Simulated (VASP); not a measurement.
# ScAl2Sb2As (P-3m1) in VASP: notebook

ScAl2Sb2As is run at these levels: PBE; tasks: relaxation of cell and atoms, single point.

Program: VASP 6.6.1. These are calculated values, not measurements. Logs are shortened: lines on timing, memory, paths and dates and some standing lists are left out, and cuts for length are marked.

## (1) The cell of the first run

Symmetry: P-3m1, No. 164, trigonal system. Conventional cell: a = 4.384 Å, b = 4.384 Å, c = 7.273 Å, α = 90.00°, β = 90.00°, γ = 120.00°. Sc (site symmetry -3m) has 6 Al at 2.80 Å and 6 Sb at 3.02 Å and 2 As at 3.64 Å within 3.7 Å. Al (site symmetry 3m) has 4 Sb at 2.57 to 2.85 Å and 3 Sc at 2.80 Å and 3 Al at 3.48 Å and 3 As at 3.52 Å within 3.6 Å. Sb (site symmetry 3m) has 4 Al at 2.57 to 2.85 Å and 3 Sc at 3.02 Å and 3 As at 3.21 Å within 3.4 Å. As (site symmetry -3m) has 6 Sb at 3.21 Å and 6 Al at 3.52 Å and 2 Sc at 3.64 Å within 4.2 Å.

The cell was generated, and may not be a known phase.

## (2) Relaxation of cell and atoms, PBE

INCAR reads:

```
PREC     = Accurate       # precision mode
ENCUT    = 600            # plane-wave cutoff, eV
EDIFF    = 1E-6           # SCF threshold, eV
ISMEAR   = 0              # smearing method
SIGMA    = 0.1            # smearing width, eV
LREAL    = False          # projectors in reciprocal space
LASPH    = True           # aspherical terms in the spheres
NELM     = 60             # most SCF steps
ALGO     = Normal         # electronic algorithm
ISIF     = 3              # what is computed and relaxed
LWAVE    = False          # write WAVECAR
LCHARG   = False          # write CHGCAR
GGA      = PE             # functional
IBRION   = 2              # ionic algorithm
NSW      = 90             # ionic steps
EDIFFG   = -0.04          # ionic threshold
```

KPOINTS reads:

```
Automatic mesh
0
Gamma
  6 6 4
```

POSCAR reads:

```
ScAl2Sb2As
1.0
    4.3838942900      0.0000000000      0.0000000000
   -2.1919471500      3.7965638200      0.0000000000
    0.0000000000      0.0000000000      7.2734964800
Sc Al Sb As
1 2 2 1
Direct
    0.0000000000      0.0000000000      0.5000000000
    0.6666666700      0.3333333300      0.6642119900
    0.3333333300      0.6666666700      0.3357880100
    0.6666666700      0.3333333300      0.2723650000
    0.3333333300      0.6666666700      0.7276350000
    0.0000000000      0.0000000000      0.0000000000
```

Potentials or basis: VASP PAW PBE potentials, release 64 (Sc_sv, Al, Sb, As).

Run with:

```
$ cat potpaw_PBE.64/Sc_sv/POTCAR potpaw_PBE.64/Al/POTCAR potpaw_PBE.64/Sb/POTCAR potpaw_PBE.64/As/POTCAR > POTCAR
$ mpirun -np 1 vasp_std > vasp.out
```

OUTCAR:

```text
PREC = Accurate
   ENCUT = 600
   EDIFF = 1E-6
   ISMEAR = 0
   LREAL = False
   LASPH = True
   NELM = 60
   ISIF = 3
   GGA = PE
   IBRION = 2
   NSW = 90
   EDIFFG = -0.04

 ion  position               nearest neighbor table
   1  0.000  0.000  0.500-   2 2.80   3 2.80   2 2.80   3 2.80   2 2.80   3 2.80   4 3.02   5 3.02
                             4 3.02   5 3.02   5 3.02   4 3.02
   2  0.667  0.333  0.664-   5 2.57   5 2.57   5 2.57   1 2.80   1 2.80   1 2.80   4 2.85
   3  0.333  0.667  0.336-   4 2.57   4 2.57   4 2.57   1 2.80   1 2.80   1 2.80   5 2.85
   4  0.667  0.333  0.272-   3 2.57   3 2.57   3 2.57   2 2.85   1 3.02   1 3.02   1 3.02   6 3.21
                             6 3.21   6 3.21
   5  0.333  0.667  0.728-   2 2.57   2 2.57   2 2.57   3 2.85   1 3.02   1 3.02   1 3.02   6 3.21
                             6 3.21   6 3.21
   6  0.000  0.000  0.000-   4 3.21   5 3.21   4 3.21   5 3.21   4 3.21   5 3.21

  LATTYP: Found a hexagonal cell.
 ALAT       =     4.3838942900
 C/A-ratio  =     1.6591404808

  Lattice vectors:

 A1 = (   4.3838942900,   0.0000000000,   0.0000000000)
 A2 = (  -2.1919471500,   3.7965638200,   0.0000000000)
 A3 = (   0.0000000000,   0.0000000000,   7.2734964800)

Analysis of symmetry for initial positions (statically):
=====================================================================
 Subroutine PRICEL returns:
 Original cell was already a primitive cell.

 Routine SETGRP: Setting up the symmetry group for a
 hexagonal supercell.

 Subroutine GETGRP returns: Found 12 space group operations
 (whereof 12 operations were pure point group operations)
 out of a pool of 24 trial point group operations.

The static configuration has the point symmetry D_3d.

Analysis of symmetry for dynamics (positions and initial velocities):
=====================================================================
 Subroutine PRICEL returns:
 Original cell was already a primitive cell.

 Routine SETGRP: Setting up the symmetry group for a
 hexagonal supercell.

 Subroutine GETGRP returns: Found 12 space group operations
 (whereof 12 operations were pure point group operations)
 out of a pool of 24 trial point group operations.

The dynamic configuration has the point symmetry D_3d.

 Subroutine INISYM returns: Found 12 space group operations
 (whereof 12 operations are pure point group operations),
 and found     1 'primitive' translations

----------------------------------------------------------------------------------------

                                     Primitive cell

  volume of cell :     121.0581

  direct lattice vectors                    reciprocal lattice vectors
     4.383894290  0.000000000  0.000000000     0.228107690  0.131698037  0.000000000
    -2.191947150  3.796563820  0.000000000     0.000000000  0.263396073  0.000000000
     0.000000000  0.000000000  7.273496480     0.000000000  0.000000000  0.137485459

  length of vectors
     4.383894290  4.383894290  7.273496480     0.263396073  0.263396073  0.137485459

  position of ions in fractional coordinates (direct lattice)
     0.000000000  0.000000000  0.500000000
     0.666666670  0.333333330  0.664211990
     0.333333330  0.666666670  0.335788010
     0.666666670  0.333333330  0.272365000
     0.333333330  0.666666670  0.727635000
     0.000000000  0.000000000  0.000000000

  ion indices of the primitive-cell ions
   primitive index   ion index
                 1           1
                 2           2
                 3           3
                 4           4
                 5           5
                 6           6

----------------------------------------------------------------------------------------

 KPOINTS: Automatic mesh

Automatic generation of k-mesh.
 Grid dimensions read from file:
 generate k-points for:    6    6    4

 Generating k-lattice:

  Cartesian coordinates                     Fractional coordinates (reciprocal lattice)
     0.038017948  0.021949673  0.000000000     0.166666667  0.000000000  0.000000000
     0.000000000  0.043899345  0.000000000     0.000000000  0.166666667  0.000000000
     0.000000000  0.000000000  0.034371365     0.000000000  0.000000000  0.250000000

  Length of vectors
     0.043899345  0.043899345  0.034371365

  Shift w.r.t. Gamma in fractional coordinates (k-lattice)
     0.000000000  0.000000000  0.000000000

 Subroutine IBZKPT returns following result:
 ===========================================

 Found     24 irreducible k-points:

 Following reciprocal coordinates:
            Coordinates               Weight
  0.000000  0.000000  0.000000      1.000000
  0.166667 -0.000000  0.000000      6.000000
  0.333333 -0.000000  0.000000      6.000000
  0.500000  0.000000  0.000000      3.000000
  0.166667  0.166667  0.000000      6.000000
  0.333333  0.166667  0.000000     12.000000
[... 16 lines left out ...]
  0.333333  0.166667  0.500000     12.000000
  0.333333  0.333333  0.500000      2.000000
   k-points           NKPTS =     24   k-points in BZ     NKDIM =     24   number of bands    NBANDS=     20
   number of dos      NEDOS =    301   number of ions     NIONS =      6
   total plane-waves  NPLWV =  77760
   dimension x,y,z NGX =    36 NGY =   36 NGZ =   60
   dimension x,y,z NGXF=    72 NGYF=   72 NGZF=  120
   ions per type =               1   2   2   1
   NGX,Y,Z   is equivalent  to a cutoff of  13.65, 13.65, 13.71 a.u.
   NGXF,Y,Z  is equivalent  to a cutoff of  27.30, 27.30, 27.43 a.u.
 SYSTEM =  unknown system
   PREC   = accura    normal or accurate (medium, high low for compatibility)
   ISTART =      0    job   : 0-new  1-cont  2-samecut
   ICHARG =      2    charge: 1-file 2-atom 10-const
   ISPIN  =      1    spin polarized calculation?
   LNONCOLLINEAR =      F non collinear calculations
   LSORBIT =      F    spin-orbit coupling
   LASPH  =      T    aspherical Exc in radial PAW
   ENCUT  =  600.0 eV  44.10 Ry    6.64 a.u.   8.76  8.76 14.53*2*pi/ulx,y,z
   NELM   =     60;   NELMIN=  2; NELMDL= -5     # of ELM steps
   EDIFF  = 0.1E-05   stopping-criterion for ELM
   LREAL  =      F    real-space projection
   EDIFFG = -.4E-01   stopping-criterion for IOM
   NSW    =     90    number of steps for IOM
   IBRION =      2    ionic relax: 0-MD 1-quasi-New 2-CG
   NFREE  =      1    steps in history (QN), initial steepest desc. (CG)
   ISIF   =      3    stress and relaxation
   ISYM   =      2    0-nonsym 1-usesym 2-fastsym
   POTIM  = 0.5000    time-step for ionic-motion
   TEBEG  =    0.0;   TEEND  =   0.0 temperature during run
   PSTRESS=    0.0 pullay stress
   NELECT =      32.0000    total number of electrons
   NUPDOWN=      -1.0000    fix difference up-down
   EMIN   =  10.00;   EMAX   =-10.00  energy-range for DOS
   EFERMI =   0.00;   METHOD = LEGACY
   ISMEAR =     0;   SIGMA  =   0.10  broadening in eV -4-tet -1-fermi 0-gaus
   EFERMI_NEDOS =   21; number of points for ismear=-14 and -15
   IALGO  =     38    algorithm
   IMIX   =      4    mixing-type and parameters
     AMIX     =   0.40;   BMIX     =  1.00
     AMIX_MAG =   1.60;   BMIX_MAG =  1.00
  volume/ion in A,a.u.               =      20.18       136.16
  Fermi-wavevector in a.u.,A,eV,Ry     =   1.050655  1.985450 15.019145  1.103876
  Thomas-Fermi vector in A             =   2.185667
   LORBIT       =      0    0 simple, 1 ext, 2 COOP (PROOUT), +10 PAW based schemes
   GGA     = PE    functional components
   LHFCALC =     F    Hartree Fock is set to
   AEXX    =    0.0000 exact exchange contribution
   IVDW    =     0    specifies the selected vdW correction
   LEPSILON=     F    determine dielectric tensor
   LRPA    =     F    only Hartree local field effects (RPA)
 conjugate gradient relaxation of ions
 non-spin polarized calculation
 Gauss-broadening in eV      SIGMA  =   0.10
  energy-cutoff  :      600.00
  volume of cell :      121.06
 maximum number of plane-waves:      4072
 NGX is ok and might be reduce to    36

--------------------------------------- Ionic step        1  -------------------------------------------

 number of electron      31.9999999 magnetization

 Free energy of the ion-electron system (eV)
  ---------------------------------------------------
  ext. energy  EPLUGINS =         0.00000000
  ---------------------------------------------------
  free energy    TOTEN  =       -24.09710991 eV

  energy without entropy =      -24.08028615  energy(sigma->0) =      -24.08869803

------------------------ aborting loop because EDIFF is reached ----------------------------------------

  FORCE on cell =-STRESS in cart. coord.  units (eV):
  Direction    XX          YY          ZZ          XY          YZ          ZX
  --------------------------------------------------------------------------------------
  -------------------------------------------------------------------------------------
  Total       15.7713775     15.7713775      6.1251585     -0.0000000      0.0000000     -0.0000000
  in kB      208.7306376    208.7306373     81.0650960     -0.0000003      0.0000000     -0.0000000
  external PRESSURE =     166.1754569 kB  Pullay stress =       0.0000000 kB
[... 101 lines left out ...]
  FREE ENERGIE OF THE ION-ELECTRON SYSTEM (eV)
  ---------------------------------------------------
  free  energy   TOTEN  =       -25.6267209714 eV

  energy  without entropy=      -25.6097158809  energy(sigma->0) =      -25.61821843

 E-fermi :   6.6817     XC(G=0):  -9.9671

 val. band max:        6.6774594902   @ k =   0.5000   0.0000   0.2500
 cond. band min:       6.6901602892   @ k =   0.3333   0.1667   0.5000
 fundamental gap:      0.0127007989
 Fermi energy:         6.6816893982

 k-point     1 :       0.0000    0.0000    0.0000
  band No.  band energies     occupation
      1     -43.3863      2.00000
      2     -22.0313      2.00000
      3     -22.0313      2.00000
      4     -22.0242      2.00000
      5      -5.4522      2.00000
      6      -2.9382      2.00000
[... 12 lines left out ...]
     19       6.5497      1.93813
[... 513 lines left out ...]
      4     -22.0231      2.00000
      5      -3.7844      2.00000
      6      -3.0846      2.00000
[... 12 lines left out ...]
     19       8.0141      0.00000
     20       8.0141      0.00000

[... ionic steps 4 to 26 ...]

--------------------------------------- Ionic step       27  -------------------------------------------

 number of electron      32.0000003 magnetization

------------------------ aborting loop because EDIFF is reached ----------------------------------------

  FORCE on cell =-STRESS in cart. coord.  units (eV):
  Direction    XX          YY          ZZ          XY          YZ          ZX
  --------------------------------------------------------------------------------------
  -------------------------------------------------------------------------------------
  Total        0.6821287      0.6821287      1.2783996     -0.0000000      0.0000000      0.0000000
  in kB        8.5318742      8.5318742     15.9898639     -0.0000000      0.0000000      0.0000000
  external PRESSURE =      11.0178708 kB  Pullay stress =       0.0000000 kB
[... 65 lines left out ...]
  energy  without entropy=      -27.2832798162  energy(sigma->0) =      -27.29011607

--------------------------------------- Ionic step       29  -------------------------------------------

 number of electron      32.0000005 magnetization

 Free energy of the ion-electron system (eV)
  ---------------------------------------------------
  ext. energy  EPLUGINS =         0.00000000
  ---------------------------------------------------
  free energy    TOTEN  =       -27.30650362 eV

  energy without entropy =      -27.29305966  energy(sigma->0) =      -27.29978164

 E-fermi :   7.3684     XC(G=0): -10.2319

 val. band max:        7.3666235258   @ k =   0.1667  -0.0000   0.5000
 cond. band min:       7.4229671634   @ k =   0.1667   0.1667   0.0000
 fundamental gap:      0.0563436376
 Fermi energy:         7.3683830598

 k-point     1 :       0.0000    0.0000    0.0000
  band No.  band energies     occupation
      1     -42.6498      2.00000
      2     -21.3256      2.00000
      3     -21.3256      2.00000
      4     -21.2237      2.00000
      5      -5.1460      2.00000
      6      -2.0381      2.00000
[... 12 lines left out ...]
     19       7.3318      1.39544
[... 561 lines left out ...]
  FREE ENERGIE OF THE ION-ELECTRON SYSTEM (eV)
  ---------------------------------------------------
  free  energy   TOTEN  =       -27.3065036202 eV

  energy  without entropy=      -27.2930596645  energy(sigma->0) =      -27.29978164

 reached required accuracy - stopping structural energy minimisation
```

Wall time 20 min (1 thread of Intel Xeon Platinum 8488C (Sapphire Rapids), shared host); peak memory 0.34 GiB.

Results:

| Property | Result |
| --- | --- |
| Free energy | -27.3065 eV |
| Relaxed volume | 21.65 Å³/atom |
| Relaxed cell | a = 5.184 Å, b = 5.184 Å, c = 5.582 Å, α = 90.00°, β = 90.00°, γ = 120.00° |
| Space group after relaxing (to 0.1 Å) | P-3m1 (No. 164) |
| Energy gained by relaxing | 534.9 meV/atom |
| Ionic steps | 29 |
| Pressure after relaxing | 0.1 GPa |
| Largest force after relaxing | 0.030 eV/Å |

Forces on the atoms (eV/Å):
```
Sc   0.000  0.000  0.000
Al   0.000  0.000  0.000
Al   0.000  0.000  0.000
Sb   0.000  0.000 -0.030
Sb   0.000  0.000  0.030
As   0.000  0.000  0.000
```

Step by step:
| step | energy change (eV) | largest force (eV/Å) | pressure (GPa) | volume (Å³) |
| --- | --- | --- | --- | --- |
| 1 | 0.0000 | 2.2485 | 16.62 | 121.06 |
| 2 | -1.3474 | 0.5074 | -5.08 | 161.28 |
| 3 | -1.5296 | 0.8835 | -1.33 | 148.58 |
| 4 | -1.7024 | 0.8223 | -1.11 | 145.92 |
| 5 | -2.1474 | 0.6442 | 0.03 | 137.50 |
| 6 | -2.2568 | 1.4048 | 8.43 | 118.61 |
| 7 | -2.4233 | 0.8888 | 2.37 | 129.03 |
| 8 | -2.4073 | 1.3554 | 5.77 | 122.05 |
| 9 | -2.4493 | 1.1948 | 4.28 | 124.64 |
| 10 | -2.5517 | 1.0508 | 3.28 | 125.52 |
| 11 | -2.6057 | 0.5399 | 1.65 | 127.98 |
| 12 | -2.6314 | 0.7051 | 1.96 | 127.16 |
| 13 | -2.6662 | 0.6651 | 1.12 | 128.52 |
| 14 | -2.7054 | 0.5606 | -0.82 | 132.14 |
| 15 | -2.7258 | 0.5284 | -0.64 | 131.60 |
| 16 | -2.7763 | 0.4400 | -0.02 | 130.00 |
| 17 | -2.8262 | 0.3592 | 1.51 | 126.83 |
| 18 | -2.8456 | 0.3714 | 1.36 | 127.05 |
| 19 | -2.8994 | 0.4094 | 0.94 | 127.71 |
| 20 | -2.9849 | 0.5021 | 0.21 | 129.03 |
| 21 | -3.0329 | 0.8628 | -0.60 | 131.66 |
| 22 | -3.0397 | 0.7170 | -0.45 | 130.85 |
| 23 | -3.0866 | 0.5864 | -0.31 | 130.38 |
| 24 | -3.1847 | 0.3325 | 0.46 | 128.95 |
| 25 | -2.9942 | 0.8133 | 3.38 | 125.95 |
| 26 | -3.2006 | 0.1933 | 0.90 | 128.36 |
| 27 | -3.2018 | 0.0971 | 1.10 | 128.10 |
| 28 | -3.1998 | 0.1569 | -0.98 | 132.06 |
| 29 | -3.2094 | 0.0297 | 0.08 | 129.93 |

Final structure:
```
CELL_PARAMETERS angstrom
5.18418 0.00000 0.00000
-2.59209 4.48963 0.00000
0.00000 0.00000 5.58219
ATOMIC_POSITIONS crystal
Sc 0.00000 0.00000 0.50000
Al 0.66667 0.33333 0.78232
Al 0.33333 0.66667 0.21768
Sb 0.66667 0.33333 0.27643
Sb 0.33333 0.66667 0.72357
As 0.00000 0.00000 0.00000
```

Caveat: the highest band is partly filled, so the run has too few bands; a cell axis changed by over 15 % at a fixed basis, so the end point is rough; spin-orbit coupling is left out, which moves the levels of the heavy elements.

(Continued in part 2 of 2.)
